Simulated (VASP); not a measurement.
The system is Gd.

```
CELL_PARAMETERS angstrom
3.62900 0.00000 0.00000
-1.81450 3.14281 0.00000
0.00000 0.00000 5.79600
ATOMIC_POSITIONS crystal
Gd 0.33333 0.66667 0.25000
Gd 0.66667 0.33333 0.75000
```

Base run:

```yaml
Program: VASP 6.6.1
Functional: PBE
Potentials_or_basis: VASP PAW PBE potentials, release 64 (Gd)
Cutoff: 520 eV
k_mesh: 9 × 9 × 5
Occupations: fermi-dirac, width 0.1 eV
Spin: collinear spin, ferromagnetic start
Starting_moments: "[2.645, 2.645] μB"
Fixed_moment: 5.29 μB
Hubbard_terms: Gd f U = 6.4 eV
```

Its results: pressure 6.8 GPa; net moment 5.29 μB per cell; site moments Gd +4.16 μB.

The run is repeated on the same cell with these changes: fixed moment from 5.29 μB to none; moments at the start from [2.64, 2.64] to [7.0, 7.0]. What comes out?

Pressure 1.1 GPa; net moment 15.52 μB per cell; site moments Gd +7.10 μB.

Caveats: the cell stands under pressure (at least some runs); the total moment is fixed, so each spin has its own Fermi level and the state may be an excited one (at least some runs).

Cost: of two timed runs behind this (PBE+U single point; inputs of 2 atoms), the shorter took 5.8 min of wall time and the longer 15 min, on one MPI rank of Intel Xeon Platinum 8175M (Skylake/Cascade Lake). Launch command: `mpirun -np 1 vasp_std > vasp.out`. The hosts were shared with other jobs, which can slow a run.
